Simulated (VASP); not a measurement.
SrHgN, 3 atoms in the cell. It takes space group P4/mmm (No. 123, tetragonal). The conventional cell has a = 5.264 Å, b = 5.264 Å, c = 4.294 Å, α = 90.00°, β = 90.00°, γ = 90.00°. Within 2.8 Å of Sr (site symmetry 4/mmm) lie 2 N at 2.15 Å. Within 4.9 Å of Hg (site symmetry 4/mmm) lie 4 Sr at 3.72 Å and 2 Hg at 4.29 Å and 8 N at 4.30 Å. N (site symmetry 4/mmm) has 2 Sr at 2.15 Å within 2.8 Å. The cell was generated, and may not be a known phase.

| Item | Value |
| --- | --- |
| Program | VASP 6.6.1 |
| Task | single point |
| Functional | PBE |
| Potentials or basis | VASP PAW PBE potentials, release 64 (Sr_sv, Hg, N) |
| Cutoff | 520 eV |
| k mesh | 10 × 10 × 10 |
| Occupations | gaussian, width 0.1 eV |
| Spin | no spin polarisation |
| Dipole correction | no |
| Further INCAR settings | ALGO = Fast; EDIFF = 1e-06; NBANDS = 20 |

Potentials or basis: VASP PAW PBE potentials, release 64 (Sr_sv, Hg, N).

Run with:

```console
$ cat potpaw_PBE.64/Sr_sv/POTCAR potpaw_PBE.64/Hg/POTCAR potpaw_PBE.64/N/POTCAR > POTCAR
$ mpirun -np 1 vasp_std > vasp.out
```

Hardware: 1 thread of Oxide Virtual Turin-like Processor, on a shared host.

Problem. Estimate the wall time of this run.

Solution. Wall time 11 min on 1 thread of Oxide Virtual Turin-like Processor, on a shared host, peak memory 0.44 GiB. Counts: scf iterations 21, k points 126.
